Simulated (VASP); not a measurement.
# AlAs (F-43m) in VASP: further runs

Runs on AlAs. Level: PBEsol. Tasks: single point.

All numbers are computed with VASP 6.6.1; they aren't measurements. Logs are shortened: lines on timing, memory, paths and dates and some standing lists are left out, and cuts for length are marked.

## Step 1: The cell of the first run

Symmetry: F-43m, No. 216, cubic system. The conventional cell has a = 5.545 Å, b = 5.545 Å, c = 5.545 Å, α = 90.00°, β = 90.00°, γ = 90.00°. Al (site symmetry -43m) has 4 As at 2.40 Å within 3.2 Å. Within 3.2 Å of As (site symmetry -43m) lie 4 Al at 2.40 Å.

## Step 2: Single point, PBEsol (21.31 Å³/atom)

INCAR

```
PREC     = Accurate       # precision mode
ENCUT    = 500            # plane-wave cutoff, eV
EDIFF    = 1E-6           # SCF threshold, eV
ISMEAR   = -1             # smearing method
SIGMA    = 0.05           # smearing width, eV
LREAL    = F              # projectors in reciprocal space
LASPH    = T              # aspherical terms in the spheres
NELM     = 120            # most SCF steps
ALGO     = Normal         # electronic algorithm
ISIF     = 2              # what is computed and relaxed
LWAVE    = F              # write WAVECAR
LCHARG   = F              # write CHGCAR
GGA      = PS             # functional
NBANDS   = 11             # bands
GGA_COMPAT= F
```

KPOINTS

```
regular mesh
0
Gamma
  11 11 11
```

POSCAR

```
AlAs
1.0
    0.0000000000      2.7726205221      2.7726205221
    2.7726205221      0.0000000000      2.7726205221
    2.7726205221      2.7726205221      0.0000000000
Al As
1 1
Direct
    0.0000000000      0.0000000000      0.0000000000
    0.7500000000      0.7500000000      0.7500000000
```

Potentials or basis: VASP PAW PBE potentials, release 64 (Al, As).

Started as:

```console
> cat potpaw_PBE.64/Al/POTCAR potpaw_PBE.64/As/POTCAR > POTCAR
> mpirun -np 1 vasp_std > vasp.out
```

OUTCAR:

```text
PREC = Accurate
   ENCUT = 500
   EDIFF = 1E-6
   ISMEAR = -1
   LREAL = F
   LASPH = T
   NELM = 120
   ISIF = 2
   GGA = PS

 ion  position               nearest neighbor table
   1  0.000  0.000  0.000-   2 2.40   2 2.40   2 2.40   2 2.40
   2  0.750  0.750  0.750-   1 2.40   1 2.40   1 2.40   1 2.40

  LATTYP: Found a face centered cubic cell.
 ALAT       =     5.5452410442

  Lattice vectors:

 A1 = (   0.0000000000,   2.7726205221,   2.7726205221)
 A2 = (   2.7726205221,   0.0000000000,   2.7726205221)
 A3 = (   2.7726205221,   2.7726205221,   0.0000000000)

Analysis of symmetry for initial positions (statically):
=====================================================================
 Subroutine PRICEL returns:
 Original cell was already a primitive cell.

 Routine SETGRP: Setting up the symmetry group for a
 face centered cubic supercell.

 Subroutine GETGRP returns: Found 24 space group operations
 (whereof 24 operations were pure point group operations)
 out of a pool of 48 trial point group operations.

The static configuration has the point symmetry T_d .

Analysis of symmetry for dynamics (positions and initial velocities):
=====================================================================
 Subroutine PRICEL returns:
 Original cell was already a primitive cell.

 Routine SETGRP: Setting up the symmetry group for a
 face centered cubic supercell.

 Subroutine GETGRP returns: Found 24 space group operations
 (whereof 24 operations were pure point group operations)
 out of a pool of 48 trial point group operations.

The dynamic configuration has the point symmetry T_d .

 Subroutine INISYM returns: Found 24 space group operations
 (whereof 24 operations are pure point group operations),
 and found     1 'primitive' translations

----------------------------------------------------------------------------------------

                                     Primitive cell

  volume of cell :      42.6286

  direct lattice vectors                    reciprocal lattice vectors
     0.000000000  2.772620522  2.772620522    -0.180334812  0.180334812  0.180334812
     2.772620522  0.000000000  2.772620522     0.180334812 -0.180334812  0.180334812
     2.772620522  2.772620522  0.000000000     0.180334812  0.180334812 -0.180334812

  length of vectors
     3.921077546  3.921077546  3.921077546     0.312349056  0.312349056  0.312349056

  position of ions in fractional coordinates (direct lattice)
     0.000000000  0.000000000  0.000000000
     0.750000000  0.750000000  0.750000000

  ion indices of the primitive-cell ions
   primitive index   ion index
                 1           1
                 2           2

----------------------------------------------------------------------------------------

 KPOINTS: regular mesh

Automatic generation of k-mesh.
 Grid dimensions read from file:
 generate k-points for:   11   11   11

 Generating k-lattice:

  Cartesian coordinates                     Fractional coordinates (reciprocal lattice)
    -0.016394074  0.016394074  0.016394074     0.090909091  0.000000000  0.000000000
     0.016394074 -0.016394074  0.016394074     0.000000000  0.090909091  0.000000000
     0.016394074  0.016394074 -0.016394074     0.000000000  0.000000000  0.090909091

  Length of vectors
     0.028395369  0.028395369  0.028395369

  Shift w.r.t. Gamma in fractional coordinates (k-lattice)
     0.000000000  0.000000000  0.000000000

 Subroutine IBZKPT returns following result:
 ===========================================

 Found     56 irreducible k-points:

 Following reciprocal coordinates:
            Coordinates               Weight
  0.000000  0.000000  0.000000      1.000000
  0.090909  0.000000  0.000000      8.000000
  0.181818  0.000000  0.000000      8.000000
  0.272727  0.000000  0.000000      8.000000
  0.363636  0.000000  0.000000      8.000000
  0.454545  0.000000  0.000000      8.000000
[... 16 lines left out ...]
 -0.272727  0.181818  0.000000     24.000000
 -0.181818  0.181818  0.000000     12.000000
 [... further k-points ...]
   k-points           NKPTS =     56   k-points in BZ     NKDIM =     56   number of bands    NBANDS=     11
   number of dos      NEDOS =    301   number of ions     NIONS =      2
   total plane-waves  NPLWV =  27000
   dimension x,y,z NGX =    30 NGY =   30 NGZ =   30
   dimension x,y,z NGXF=    60 NGYF=   60 NGZF=   60
   ions per type =               1   1
   NGX,Y,Z   is equivalent  to a cutoff of  12.72, 12.72, 12.72 a.u.
   NGXF,Y,Z  is equivalent  to a cutoff of  25.44, 25.44, 25.44 a.u.
 SYSTEM =  unknown system
   PREC   = accura    normal or accurate (medium, high low for compatibility)
   ISTART =      0    job   : 0-new  1-cont  2-samecut
   ICHARG =      2    charge: 1-file 2-atom 10-const
   ISPIN  =      1    spin polarized calculation?
   LNONCOLLINEAR =      F non collinear calculations
   LSORBIT =      F    spin-orbit coupling
   LASPH  =      T    aspherical Exc in radial PAW
   ENCUT  =  500.0 eV  36.75 Ry    6.06 a.u.   7.15  7.15  7.15*2*pi/ulx,y,z
   NELM   =    120;   NELMIN=  2; NELMDL= -5     # of ELM steps
   EDIFF  = 0.1E-05   stopping-criterion for ELM
   LREAL  =      F    real-space projection
   EDIFFG = 0.1E-04   stopping-criterion for IOM
   NSW    =      0    number of steps for IOM
   IBRION =     -1    ionic relax: 0-MD 1-quasi-New 2-CG
   NFREE  =      0    steps in history (QN), initial steepest desc. (CG)
   ISIF   =      2    stress and relaxation
   ISYM   =      2    0-nonsym 1-usesym 2-fastsym
   POTIM  = 0.5000    time-step for ionic-motion
   TEBEG  =    0.0;   TEEND  =   0.0 temperature during run
   PSTRESS=    0.0 pullay stress
   NELECT =       8.0000    total number of electrons
   NUPDOWN=      -1.0000    fix difference up-down
   EMIN   =  10.00;   EMAX   =-10.00  energy-range for DOS
   EFERMI =   0.00;   METHOD = LEGACY
   ISMEAR =    -1;   SIGMA  =   0.05  broadening in eV -4-tet -1-fermi 0-gaus
   EFERMI_NEDOS =   21; number of points for ismear=-14 and -15
   IALGO  =     38    algorithm
   IMIX   =      4    mixing-type and parameters
     AMIX     =   0.40;   BMIX     =  1.00
     AMIX_MAG =   1.60;   BMIX_MAG =  1.00
  volume/ion in A,a.u.               =      21.31       143.84
  Fermi-wavevector in a.u.,A,eV,Ry     =   0.937284  1.771209 11.952728  0.878501
  Thomas-Fermi vector in A             =   2.064379
   LORBIT       =      0    0 simple, 1 ext, 2 COOP (PROOUT), +10 PAW based schemes
   GGA     = PS    functional components
   LHFCALC =     F    Hartree Fock is set to
   AEXX    =    0.0000 exact exchange contribution
   IVDW    =     0    specifies the selected vdW correction
   LEPSILON=     F    determine dielectric tensor
   LRPA    =     F    only Hartree local field effects (RPA)
 non-spin polarized calculation
  energy-cutoff  :      500.00
  volume of cell :       42.63
 maximum number of plane-waves:      1092
 NGX is ok and might be reduce to    30
   NGX = 15   NGY = 15   NGZ = 15

 number of electron       8.0000000 magnetization

 Free energy of the ion-electron system (eV)
  ---------------------------------------------------
  ext. energy  EPLUGINS =         0.00000000
  ---------------------------------------------------
  free energy    TOTEN  =       -10.00823654 eV

  energy without entropy =      -10.00823649  energy(sigma->0) =      -10.00823652

 E-fermi :   4.9786     XC(G=0):  -9.4362

 val. band max:        4.3421861263   @ k =   0.0000   0.0000   0.0000
 cond. band min:       5.6006427824   @ k =   0.4545   0.4545   0.0000
 fundamental gap:      1.2584566561
 Fermi energy:         4.9786153402

 k-point     1 :       0.0000    0.0000    0.0000
  band No.  band energies     occupation
      1      -7.9060      2.00000
      2       4.3422      1.99999
      3       4.3422      1.99999
      4       4.3422      1.99999
      5       6.8155      0.00000
      6       8.7120      0.00000
      7       8.7120      0.00000
      8       8.7120      0.00000
      9      13.4044      0.00000
     10      13.4561      0.00000
     11      13.4561      0.00000

 k-point     2 :       0.0909    0.0000    0.0000
  band No.  band energies     occupation
      1      -7.8175      2.00000
      2       3.4418      2.00000
      3       4.2460      2.00000
      4       4.2460      2.00000
      5       7.3464      0.00000
      6       8.8840      0.00000
      7       8.8840      0.00000
      8       8.9035      0.00000
      9      13.0131      0.00000
     10      13.0131      0.00000
     11      13.8519      0.00000

 k-point     3 :       0.1818    0.0000    0.0000
  band No.  band energies     occupation
      1      -7.5609      2.00000
      2       1.9274      2.00000
      3       4.0207      2.00000
      4       4.0207      2.00000
      5       7.3915      0.00000
      6       9.2201      0.00000
      7       9.2201      0.00000
      8      10.0195      0.00000
      9      12.5628      0.00000
     10      12.5628      0.00000
     11      14.1200      0.00000

 k-point     4 :       0.2727    0.0000    0.0000
  band No.  band energies     occupation
      1      -7.1681      2.00000
      2       0.4673      2.00000
      3       3.7765      2.00000
      4       3.7765      2.00000
      5       7.0834      0.00000
      6       9.3303      0.00000
      7       9.3303      0.00000
      8      11.4255      0.00000
      9      12.8525      0.00000
     10      12.8525      0.00000
     11      13.7101      0.00000
[... 239 lines left out ...]
 k-point    22 :      -0.3636    0.1818    0.0000
  band No.  band energies     occupation
      1      -6.2448      2.00000
      2      -1.0325      2.00000
      3       1.6689      2.00000
      4       3.2438      2.00000
      5       7.5767      0.00000
      6       9.4000      0.00000
      7      10.0503      0.00000
      8      12.4602      0.00000
      9      13.3365      0.00000
     10      14.1409      0.00000
     11      16.0598      0.00000

 k-point    23 :      -0.2727    0.1818    0.0000
  band No.  band energies     occupation
      1      -6.6173      2.00000
      2      -0.2739      2.00000
      3       1.7820      2.00000
      4       3.5730      2.00000
      5       7.9671      0.00000
      6       9.5074      0.00000
      7       9.8999      0.00000
      8      11.1492      0.00000
      9      12.0547      0.00000
     10      15.0710      0.00000
     11      16.6815      0.00000

 k-point    24 :      -0.1818    0.1818    0.0000
  band No.  band energies     occupation
      1      -7.0348      2.00000
      2       0.6365      2.00000
      3       2.2746      2.00000
      4       3.9008      2.00000
      5       8.2859      0.00000
      6       9.3377      0.00000
      7       9.5741      0.00000
      8      10.3932      0.00000
      9      11.5567      0.00000
     10      14.5722      0.00000
     11      16.3512      0.00000

 [... further k-points ...]

------------------------ aborting loop because EDIFF is reached ----------------------------------------

  FORCE on cell =-STRESS in cart. coord.  units (eV):
  Direction    XX          YY          ZZ          XY          YZ          ZX
  --------------------------------------------------------------------------------------
  -------------------------------------------------------------------------------------
  Total        1.6374696      1.6374696      1.6374696     -0.0000000     -0.0000000      0.0000000
  in kB       61.5435471     61.5435471     61.5435471     -0.0000000     -0.0000000      0.0000000
  external PRESSURE =      61.5435471 kB  Pullay stress =       0.0000000 kB

 VOLUME and BASIS-vectors are now :
 -----------------------------------------------------------------------------
  energy-cutoff  :      500.00
  volume of cell :       42.63
      direct lattice vectors                 reciprocal lattice vectors
     0.000000000  2.772620522  2.772620522    -0.180334812  0.180334812  0.180334812
     2.772620522  0.000000000  2.772620522     0.180334812 -0.180334812  0.180334812
     2.772620522  2.772620522  0.000000000     0.180334812  0.180334812 -0.180334812

 POSITION                                       TOTAL-FORCE (eV/Angst)
 -----------------------------------------------------------------------------------
      0.00000      0.00000      0.00000         0.000000      0.000000      0.000000
      4.15893      4.15893      4.15893        -0.000000     -0.000000     -0.000000
 -----------------------------------------------------------------------------------
    total drift:                               -0.000000     -0.000000     -0.000000

  FREE ENERGIE OF THE ION-ELECTRON SYSTEM (eV)
  ---------------------------------------------------
  free  energy   TOTEN  =       -10.0082365417 eV

  energy  without entropy=      -10.0082364894  energy(sigma->0) =      -10.00823652
```

Run time: 19 s. Hardware: 1 thread of AMD EPYC 7R43 (Zen 3), shared host; peak memory 0.14 GiB.

What came out:

| Property | Result |
| --- | --- |
| Free energy | -10.0082 eV |
| Pressure | 6.2 GPa |
| Band gap on the k mesh | 1.26 eV (least direct gap 2.47 eV) |

Caveat: the cell stands under pressure; the PAW data sets were made with another functional, which shifts forces and pressure a little; an odd mesh through Γ misses points on the zone boundary, where band edges can lie.

## Step 3: Single point, PBEsol (22.22 Å³/atom)

This run uses another cell than the first one, of 22.22 Å³/atom.

INCAR

```
SYSTEM = AlAs
PREC = Accurate
ENCUT = 500
EDIFF = 1E-6
ISMEAR = -1
SIGMA = 0.05
LREAL = .False.
LASPH = .True.
NELM = 120
ALGO = Normal
ISIF = 2
LWAVE = .False.
LCHARG = .False.
GGA = PS
NBANDS = 11
GGA_COMPAT = .False.
```

KPOINTS

```
regular mesh
0
Gamma
  11 11 11
  0 0 0
```

POSCAR

```
AlAs
1.0
    0.0000000000      2.8114034545      2.8114034545
    2.8114034545      0.0000000000      2.8114034545
    2.8114034545      2.8114034545      0.0000000000
Al As
1 1
Direct
    0.0000000000      0.0000000000      0.0000000000
    0.7500000000      0.7500000000      0.7500000000
```

Potentials or basis: VASP PAW PBE potentials, release 64 (Al, As).

Started as:

```console
> cat potpaw_PBE.64/Al/POTCAR potpaw_PBE.64/As/POTCAR > POTCAR
> mpirun -np 1 vasp_std > vasp.out
```

Run time: 18 s. Hardware: 1 thread of AMD EPYC 7R43 (Zen 3), shared host; peak memory 0.15 GiB.

The run converged. Its results:

| Item | Value |
| --- | --- |
| Free energy | -10.0561 eV |
| Pressure | 2.4 GPa |
| Band gap on the k mesh | 1.33 eV (least direct gap 2.14 eV) |

Levels at points of the mesh, in eV from the valence-band top:
```tsv
k point	band 1	band 2	band 3	band 4	band 5	band 6	band 7	band 8
(0.00, 0.00, 0.00)	-12.00	0.00	0.00	0.00	2.14	4.30	4.30	4.30
```

Caveat: the PAW data sets were made with another functional, which shifts forces and pressure a little; an odd mesh through Γ misses points on the zone boundary, where band edges can lie.

## Step 4: Single point, PBEsol (22.90 Å³/atom)

This run uses another cell than the first one, of 22.90 Å³/atom.

INCAR

```
PREC     = Accurate       # precision mode
ENCUT    = 500            # plane-wave cutoff, eV
EDIFF    = 1E-6           # SCF threshold, eV
ISMEAR   = -1             # smearing method
SIGMA    = 0.05           # smearing width, eV
LREAL    = False          # projectors in reciprocal space
LASPH    = True           # aspherical terms in the spheres
NELM     = 120            # most SCF steps
ALGO     = Normal         # electronic algorithm
ISIF     = 2              # what is computed and relaxed
LWAVE    = False          # write WAVECAR
LCHARG   = True           # write CHGCAR
GGA      = PS             # functional
LELF     = True           # ELF
LVHAR    = True         
NBANDS   = 11             # bands
GGA_COMPAT= False
```

KPOINTS

```
Automatic mesh
0
Gamma
  11 11 11
```

POSCAR

```
AlAs
1.0
    0.0000000000      2.8398033913      2.8398033913
    2.8398033913      0.0000000000      2.8398033913
    2.8398033913      2.8398033913      0.0000000000
Al As
1 1
Direct
    0.0000000000      0.0000000000      0.0000000000
    0.7500000000      0.7500000000      0.7500000000
```

Started as:

```console
> cat potpaw_PBE.64/Al/POTCAR potpaw_PBE.64/As/POTCAR > POTCAR
> mpirun -np 1 vasp_std > vasp.out
```

Run time: 19 s. Hardware: 1 thread of AMD EPYC 7R43 (Zen 3), shared host; peak memory 0.15 GiB.

Results (log left out):

```yaml
Free_energy: -10.0665 eV
Pressure: 0.1 GPa
Band_gap_on_the_k_mesh: 1.38 eV (least direct gap 1.90 eV)
```

Levels at points of the mesh, in eV from the valence-band top:
| k point | band 1 | band 2 | band 3 | band 4 | band 5 | band 6 | band 7 | band 8 | band 9 |
| --- | --- | --- | --- | --- | --- | --- | --- | --- | --- |
| (0.00, 0.00, 0.00) | -11.83 | 0.00 | 0.00 | 0.00 | 1.90 | 4.25 | 4.25 | 4.25 | 8.66 |

Caveat: the PAW data sets were made with another functional, which shifts forces and pressure a little; an odd mesh through Γ misses points on the zone boundary, where band edges can lie.

## Step 5: Overview

```csv
cell,gap on the mesh (eV),pressure (GPa)
"a = 3.921 Å, angles 60.0°, 2 atoms",1.26,6.2
"a = 3.976 Å, angles 60.0°, 2 atoms",1.33,2.4
"a = 4.016 Å, angles 60.0°, 2 atoms",1.38,0.1
```

Alike in all rows: task single point; level PBEsol; potentials or basis VASP PAW PBE potentials, release 64 (Al, As); no spin polarisation; k mesh 11 × 11 × 11; cutoff (eV) 500; smearing fermi-dirac 0.05 eV.

Caveats: the PAW data sets were made with another functional, which shifts forces and pressure a little; an odd mesh through Γ misses points on the zone boundary, where band edges can lie; the cell stands under pressure (at least some runs).

Absolute energies hang on the potentials; compare differences alone.
